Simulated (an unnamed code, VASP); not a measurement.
One calculation of MgO, two programs

The input INCAR:

```
PREC = Accurate ; ENCUT = 840
EDIFF = 1E-6 ; ISMEAR = -1
SIGMA = 0.02 ; LREAL = F
LASPH = T ; NELM = 120
ALGO = Normal ; ISIF = 2
LWAVE = F ; LCHARG = T
GGA = PE ; LELF = T
LVHAR = T ; NBANDS = 15
GGA_COMPAT = F
```

File KPOINTS:

```
regular mesh
0
Gamma
  8 8 8
```

POSCAR

```
MgO
1.0
    0.0000000000      2.1410000000      2.1410000000
    2.1410000000      0.0000000000      2.1410000000
    2.1410000000      2.1410000000      0.0000000000
Mg O
1 1
Direct
    0.0000000000      0.0000000000      0.0000000000
    0.5000000000      0.5000000000      0.5000000000
```

Input for the unnamed code:

```yaml
crystal:
  lattice:
    - [0.0, 2.141, 2.141]
    - [2.141, 0.0, 2.141]
    - [2.141, 2.141, 0.0]
  atoms:
    - { symbol: Mg, position: [0.0, 0.0, 0.0] }
    - { symbol: O, position: [0.5, 0.5, 0.5] }
hamiltonian:
  xc: pbe
  pseudopotentials: { kind: paw }
basis:
  ecutwfc: 420
kpoints:
  mp_grid: { grid: [8, 8, 8] }
scf:
  occupations: { method: fermi_dirac, width: 0.02 }
  lower_state_search: "off"
output:
  forces: true
  stress: true
  write_density: true
  write_potential: true
  elf: true
  volumetric_format: npy
```

Alike in both runs: task single point; functional PBE; k mesh 8 × 8 × 8; occupations fermi-dirac, width 0.02 eV; no spin polarisation.

|  | VASP | unnamed code |
| --- | --- | --- |
| version | VASP 6.6.1 | unnamed code |
| potentials or method | VASP PAW PBE potentials, release 64 (Mg_sv, O) | PAW, plane waves, scalar-relativistic |
| plane-wave cutoff (eV) | 840 | 420 |
| valence electrons in the cell | 16 | 16 |

```csv
,VASP,unnamed code,unnamed code less VASP
gap on the k mesh at the Fermi level (eV),4.28,4.28,+0.004
pressure (GPa),-2.8,-2.8,-0.01
```

The functional is the same, so the differences come from potentials, cutoffs and numerics.

Cost of the runs:

|  | unnamed code | VASP |
| --- | --- | --- |
| wall time | 0.5 s | not given |
| run on | 2 threads | 1 core |
| processor | Arm Neoverse V2 | Intel Xeon Platinum 8375C (Ice Lake) |
| launch command | `dft run input.yaml --threads 2 --pin off --max-ram 5120MiB --backend cpu --events-out ev --progress --plain --runs-dir out` | `mpirun -np 1 vasp_std > vasp.out` |

Each run was timed once on a shared host, so it is rough. A run may also have computed things that aren't shown. The unnamed code was a development build.
